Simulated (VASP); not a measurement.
# ZrS2 in VASP: single point with LDA

Aim: the single point of ZrS2 with LDA.

All numbers are computed with VASP 6.6.1; they aren't measurements. Logs are shortened: lines on timing, memory, paths and dates and some standing lists are left out, and cuts for length are marked.

### Step 1. The cell of the first run

The cell holds a slab with vacuum, 3 atoms: a = 3.560 Å, b = 3.560 Å, c = 22.300 Å, α = 90.00°, β = 90.00°, γ = 120.00°.

### Step 2. Single point, LDA

File INCAR:

```
PREC     = Accurate       # precision mode
ENCUT    = 400            # plane-wave cutoff, eV
EDIFF    = 1E-6           # SCF threshold, eV
ISMEAR   = 0              # smearing method
SIGMA    = 0.04           # smearing width, eV
LREAL    = F              # projectors in reciprocal space
LASPH    = T              # aspherical terms in the spheres
NELM     = 120            # most SCF steps
ALGO     = Normal         # electronic algorithm
ISIF     = 2              # what is computed and relaxed
LWAVE    = F              # write WAVECAR
LCHARG   = F              # write CHGCAR
LDIPOL   = T            
IDIPOL   = 3            
DIPOL    = 0.5 0.5 0.403
NBANDS   = 19             # bands
GGA_COMPAT= F            
NELMDL   = -8
```

File KPOINTS:

```
regular mesh
0
Gamma
  12 12 1
```

File POSCAR:

```
ZrS2
1.0
    3.5595986280      0.0000000000      0.0000000000
   -1.7797993140      3.0827028391      0.0000000000
    0.0000000000      0.0000000000     22.3000000000
S Zr
2 1
Direct
    0.3333333333      0.6666666667      0.3372699560
    0.6666666667      0.3333333333      0.4689118134
    0.0000000000      0.0000000000      0.4028386815
```

Potentials or basis: VASP PAW LDA potentials, release 64 (S, Zr_sv).

Started as:

```bash
$ cat potpaw_LDA.64/S/POTCAR potpaw_LDA.64/Zr_sv/POTCAR > POTCAR
$ mpirun -np 1 vasp_std > vasp.out
```

OUTCAR:

```text
PREC = Accurate
   ENCUT = 400
   EDIFF = 1E-6
   ISMEAR = 0
   LREAL = F
   LASPH = T
   NELM = 120
   ISIF = 2
   NELMDL = -8

 ion  position               nearest neighbor table
   1  0.333  0.667  0.337-   3 2.52   3 2.52   3 2.52
   2  0.667  0.333  0.469-   3 2.53   3 2.53   3 2.53
   3  0.000  0.000  0.403-   1 2.52   1 2.52   1 2.52   2 2.53   2 2.53   2 2.53

  LATTYP: Found a hexagonal cell.
 ALAT       =     3.5595986280
 C/A-ratio  =     6.2647512628

  Lattice vectors:

 A1 = (   3.5595986280,   0.0000000000,   0.0000000000)
 A2 = (  -1.7797993140,   3.0827028391,   0.0000000000)
 A3 = (   0.0000000000,   0.0000000000,  22.3000000000)

Analysis of symmetry for initial positions (statically):
=====================================================================
 Subroutine PRICEL returns:
 Original cell was already a primitive cell.

 Routine SETGRP: Setting up the symmetry group for a
 hexagonal supercell.

 Subroutine GETGRP returns: Found  6 space group operations
 (whereof  6 operations were pure point group operations)
 out of a pool of 24 trial point group operations.

The static configuration has the point symmetry C_3v.

Analysis of symmetry for dynamics (positions and initial velocities):
=====================================================================
 Subroutine PRICEL returns:
 Original cell was already a primitive cell.

 Routine SETGRP: Setting up the symmetry group for a
 hexagonal supercell.

 Subroutine GETGRP returns: Found  6 space group operations
 (whereof  6 operations were pure point group operations)
 out of a pool of 24 trial point group operations.

The dynamic configuration has the point symmetry C_3v.

 Subroutine INISYM returns: Found  6 space group operations
 (whereof  6 operations are pure point group operations),
 and found     1 'primitive' translations

----------------------------------------------------------------------------------------

                                     Primitive cell

  volume of cell :     244.7020

  direct lattice vectors                    reciprocal lattice vectors
     3.559598628  0.000000000  0.000000000     0.280930550  0.162195329  0.000000000
    -1.779799314  3.082702839  0.000000000     0.000000000  0.324390657  0.000000000
     0.000000000  0.000000000 22.300000000     0.000000000  0.000000000  0.044843049

  length of vectors
     3.559598628  3.559598628 22.300000000     0.324390657  0.324390657  0.044843049

  position of ions in fractional coordinates (direct lattice)
     0.333333333  0.666666667  0.337269956
     0.666666667  0.333333333  0.468911813
     0.000000000  0.000000000  0.402838682

  ion indices of the primitive-cell ions
   primitive index   ion index
                 1           1
                 2           2
                 3           3

----------------------------------------------------------------------------------------

 KPOINTS: regular mesh

Automatic generation of k-mesh.
 Grid dimensions read from file:
 generate k-points for:   12   12    1

 Generating k-lattice:

  Cartesian coordinates                     Fractional coordinates (reciprocal lattice)
     0.023410879  0.013516277  0.000000000     0.083333333  0.000000000  0.000000000
     0.000000000  0.027032555  0.000000000     0.000000000  0.083333333  0.000000000
     0.000000000  0.000000000  0.044843049     0.000000000  0.000000000  1.000000000

  Length of vectors
     0.027032555  0.027032555  0.044843049

  Shift w.r.t. Gamma in fractional coordinates (k-lattice)
     0.000000000  0.000000000  0.000000000

 Subroutine IBZKPT returns following result:
 ===========================================

 Found     19 irreducible k-points:

 Following reciprocal coordinates:
            Coordinates               Weight
  0.000000  0.000000  0.000000      1.000000
  0.083333  0.000000  0.000000      6.000000
  0.166667  0.000000  0.000000      6.000000
  0.250000 -0.000000  0.000000      6.000000
  0.333333  0.000000  0.000000      6.000000
  0.416667  0.000000  0.000000      6.000000
[... 11 lines left out ...]
  0.333333  0.250000  0.000000     12.000000
  0.333333  0.333333  0.000000      2.000000
   k-points           NKPTS =     19   k-points in BZ     NKDIM =     19   number of bands    NBANDS=     19
   number of dos      NEDOS =    301   number of ions     NIONS =      3
   total plane-waves  NPLWV =  86400
   dimension x,y,z NGX =    24 NGY =   24 NGZ =  150
   dimension x,y,z NGXF=    48 NGYF=   48 NGZF=  300
   ions per type =               2   1
   NGX,Y,Z   is equivalent  to a cutoff of  11.21, 11.21, 11.18 a.u.
   NGXF,Y,Z  is equivalent  to a cutoff of  22.42, 22.42, 22.36 a.u.
 SYSTEM =  unknown system
   PREC   = accura    normal or accurate (medium, high low for compatibility)
   ISTART =      0    job   : 0-new  1-cont  2-samecut
   ICHARG =      2    charge: 1-file 2-atom 10-const
   ISPIN  =      1    spin polarized calculation?
   LNONCOLLINEAR =      F non collinear calculations
   LSORBIT =      F    spin-orbit coupling
   LASPH  =      T    aspherical Exc in radial PAW
   ENCUT  =  400.0 eV  29.40 Ry    5.42 a.u.   5.80  5.80 36.37*2*pi/ulx,y,z
   NELM   =    120;   NELMIN=  2; NELMDL= -8     # of ELM steps
   EDIFF  = 0.1E-05   stopping-criterion for ELM
   LREAL  =      F    real-space projection
   EDIFFG = 0.1E-04   stopping-criterion for IOM
   NSW    =      0    number of steps for IOM
   IBRION =     -1    ionic relax: 0-MD 1-quasi-New 2-CG
   NFREE  =      0    steps in history (QN), initial steepest desc. (CG)
   ISIF   =      2    stress and relaxation
   ISYM   =      2    0-nonsym 1-usesym 2-fastsym
   POTIM  = 0.5000    time-step for ionic-motion
   TEBEG  =    0.0;   TEEND  =   0.0 temperature during run
   PSTRESS=    0.0 pullay stress
   NELECT =      24.0000    total number of electrons
   NUPDOWN=      -1.0000    fix difference up-down
   EMIN   =  10.00;   EMAX   =-10.00  energy-range for DOS
   EFERMI =   0.00;   METHOD = LEGACY
   ISMEAR =     0;   SIGMA  =   0.04  broadening in eV -4-tet -1-fermi 0-gaus
   EFERMI_NEDOS =   21; number of points for ismear=-14 and -15
   IALGO  =     38    algorithm
   IMIX   =      4    mixing-type and parameters
     AMIX     =   0.40;   BMIX     =  1.00
     AMIX_MAG =   1.60;   BMIX_MAG =  1.00
  volume/ion in A,a.u.               =      81.57       550.44
  Fermi-wavevector in a.u.,A,eV,Ry     =   0.754975  1.426696  7.755153  0.569988
  Thomas-Fermi vector in A             =   1.852765
   LORBIT       =      0    0 simple, 1 ext, 2 COOP (PROOUT), +10 PAW based schemes
   GGA     = CA    functional components
   LHFCALC =     F    Hartree Fock is set to
   AEXX    =    0.0000 exact exchange contribution
   IVDW    =     0    specifies the selected vdW correction
   LEPSILON=     F    determine dielectric tensor
   LRPA    =     F    only Hartree local field effects (RPA)
 non-spin polarized calculation
 Gauss-broadening in eV      SIGMA  =   0.04
  energy-cutoff  :      400.00
  volume of cell :      244.70
 maximum number of plane-waves:      4478
 NGX is ok and might be reduce to    24
   NGX = 11   NGY = 11   NGZ = 73

 dipolmoment           0.000000      0.000000     -0.000001 electrons x Angstroem

 number of electron      23.9999997 magnetization

 dipolmoment           0.000000      0.000000      0.002190 electrons x Angstroem

 Free energy of the ion-electron system (eV)
  ---------------------------------------------------
  ext. energy  EPLUGINS =         0.00000000
  ---------------------------------------------------
  free energy    TOTEN  =       -23.23625348 eV

  energy without entropy =      -23.23625348  energy(sigma->0) =      -23.23625348

 E-fermi :  -3.0977     XC(G=0):  -3.1212

 val. band max:       -3.3742184203   @ k =   0.0000   0.0000   0.0000
 cond. band min:      -2.6007689094   @ k =   0.5000  -0.0000   0.0000
 fundamental gap:      0.7734495109
 Fermi energy:        -3.0976981670

 k-point     1 :       0.0000    0.0000    0.0000
  band No.  band energies     occupation
      1     -51.8509      2.00000
      2     -30.1279      2.00000
      3     -29.9254      2.00000
      4     -29.9254      2.00000
      5     -16.0672      2.00000
      6     -14.8281      2.00000
[... 11 lines left out ...]
     18       2.1391      0.00000
     19       2.5551      0.00000

 k-point     2 :       0.0833    0.0000    0.0000
  band No.  band energies     occupation
      1     -51.8489      2.00000
      2     -30.1222      2.00000
      3     -29.9510      2.00000
      4     -29.9308      2.00000
      5     -15.9848      2.00000
      6     -14.8377      2.00000
[... 11 lines left out ...]
     18       2.3646      0.00000
     19       2.7494      0.00000

 k-point     3 :       0.1667    0.0000    0.0000
  band No.  band energies     occupation
      1     -51.8434      2.00000
      2     -30.1069      2.00000
      3     -30.0200      2.00000
      4     -29.9456      2.00000
      5     -15.7561      2.00000
      6     -14.8620      2.00000
[... 11 lines left out ...]
     18       2.8708      0.00000
     19       3.1762      0.00000

 k-point     4 :       0.2500   -0.0000    0.0000
  band No.  band energies     occupation
      1     -51.8359      2.00000
      2     -30.1149      2.00000
      3     -30.0834      2.00000
      4     -29.9656      2.00000
      5     -15.4434      2.00000
      6     -14.8781      2.00000
[... 297 lines left out ...]
     18       4.6715      0.00000
     19       4.7249      0.00000

 k-point    18 :       0.3333    0.2500    0.0000
  band No.  band energies     occupation
      1     -51.8181      2.00000
      2     -30.2251      2.00000
      3     -30.1174      2.00000
      4     -30.0344      2.00000
      5     -14.8610      2.00000
      6     -14.6559      2.00000
[... 11 lines left out ...]
     18       4.7435      0.00000
     19       5.0150      0.00000

 k-point    19 :       0.3333    0.3333    0.0000
  band No.  band energies     occupation
      1     -51.8171      2.00000
      2     -30.1795      2.00000
      3     -30.1781      2.00000
      4     -30.0318      2.00000
      5     -14.7549      2.00000
      6     -14.7155      2.00000
[... 11 lines left out ...]
     18       5.0869      0.00000
     19       5.5875      0.00000

------------------------ aborting loop because EDIFF is reached ----------------------------------------

 vacuum level on the upper side and lower side of the slab       (xc-potential included)        -0.106        -0.139

  FORCE on cell =-STRESS in cart. coord.  units (eV):
  Direction    XX          YY          ZZ          XY          YZ          ZX
  --------------------------------------------------------------------------------------
  -------------------------------------------------------------------------------------
  Total        0.8042374      0.8042374     -0.1511153      0.0000000      0.0000000      0.0000000
  in kB        5.2657145      5.2657145     -0.9894216      0.0000000      0.0000000      0.0000000
  external PRESSURE =       3.1806691 kB  Pullay stress =       0.0000000 kB

 VOLUME and BASIS-vectors are now :
 -----------------------------------------------------------------------------
  energy-cutoff  :      400.00
  volume of cell :      244.70
      direct lattice vectors                 reciprocal lattice vectors
     3.559598628  0.000000000  0.000000000     0.280930550  0.162195329  0.000000000
    -1.779799314  3.082702839  0.000000000     0.000000000  0.324390657  0.000000000
     0.000000000  0.000000000 22.300000000     0.000000000  0.000000000  0.044843049

 POSITION                                       TOTAL-FORCE (eV/Angst)
 -----------------------------------------------------------------------------------
     -0.00000      2.05514      7.52112         0.000000      0.000000     -0.012744
      1.77980      1.02757     10.45673        -0.000000     -0.000000     -0.085438
      0.00000      0.00000      8.98330        -0.000000      0.000000      0.098182
 -----------------------------------------------------------------------------------
    total drift:                                0.000000      0.000000      0.000029

  FREE ENERGIE OF THE ION-ELECTRON SYSTEM (eV)
  ---------------------------------------------------
  free  energy   TOTEN  =       -23.2362534763 eV

  energy  without entropy=      -23.2362534763  energy(sigma->0) =      -23.23625348

 vacuum level on the upper side and lower side of the slab         2.903         2.867
```

Wall time 66 s (1 thread of Intel Xeon (Emerald Rapids), shared host); peak memory 0.24 GiB.

Results:

* Free energy: -23.2363 eV
* Largest force: 0.098 eV/Å
* Band gap on the k mesh: 0.77 eV (least direct gap 1.54 eV)

Forces in eV/Å, atoms in the order of the input:
```
S    0.000  0.000 -0.013
S    0.000  0.000 -0.085
Zr   0.000  0.000  0.098
```

Caveat: semilocal functionals underestimate gaps, and a narrow one can read as zero.
